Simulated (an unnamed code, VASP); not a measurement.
# Al2O3 in VASP and in the unnamed code

```xyz
10
Lattice="4.8322 0.2566 -0.1913 0.5284 10.2710 0.0626 -0.1228 0.0195 2.8996" Properties=species:S:1:pos:R:3 pbc="T T T"
Al    2.0677    3.3284    1.7563
Al    3.1182    6.6614    0.5850
Al    4.7089    1.9890   -0.5656
Al    0.5264    8.7422   -0.0195
O     3.8869    2.8378    1.4440
O    -0.8700   -0.3977   -0.3914
O     4.4507    7.9121   -0.0515
O     1.2813    2.8871    0.5828
O     2.1743    8.1790    1.6879
O     2.4713    5.2833    1.6418
```

Change from the starting cell: all atoms moved at random (sigma 0.3 Å a component), cell strained at random (sigma 0.05).

Alike in both runs: task single point; functional PBE; k mesh 6 × 4 × 8; occupations gaussian, width 0.05 eV; no spin polarisation.

|  | VASP | unnamed code |
| --- | --- | --- |
| version | VASP 6.6.1 | unnamed code |
| potentials or method | VASP PAW PBE potentials, release 64 (Al, O) | scalar-relativistic, plane waves, PAW |
| plane-wave cutoff (eV) | 600 | 420 |
| valence electrons in the cell | 48 | 48 |

```csv
,VASP,unnamed code,unnamed code less VASP
gap on the k mesh at the Fermi level (eV),none,none,-
pressure (GPa),16.7,16.8,+0.05
"traceless stress, the component that is largest in VASP (GPa)",21.32,21.21,-0.112
rms of the force components (eV/Å),8.297,8.250,-0.0471
```

Atom by atom the forces differ by 0.074 eV/Å (rms over components). A gap of «none» marks a metal or a gap that the smearing closes.

How long it took:

|  | VASP | unnamed code |
| --- | --- | --- |
| wall time | not given | 59 s |
| run on | 1 core | 2 threads |
| processor | Intel Xeon 8259CL | Intel Xeon at 2.5 GHz (Skylake/Cascade Lake) |
| launch command | `mpirun -np 1 vasp_std > vasp.out` | `dft run input.yaml --threads 2 --pin off --max-ram 5120MiB --backend cpu --events-out ev --progress --plain --runs-dir out` |

Each time is that of a single run on a shared host, so it is rough. A time includes anything else that the run computed. The unnamed code was a development build.
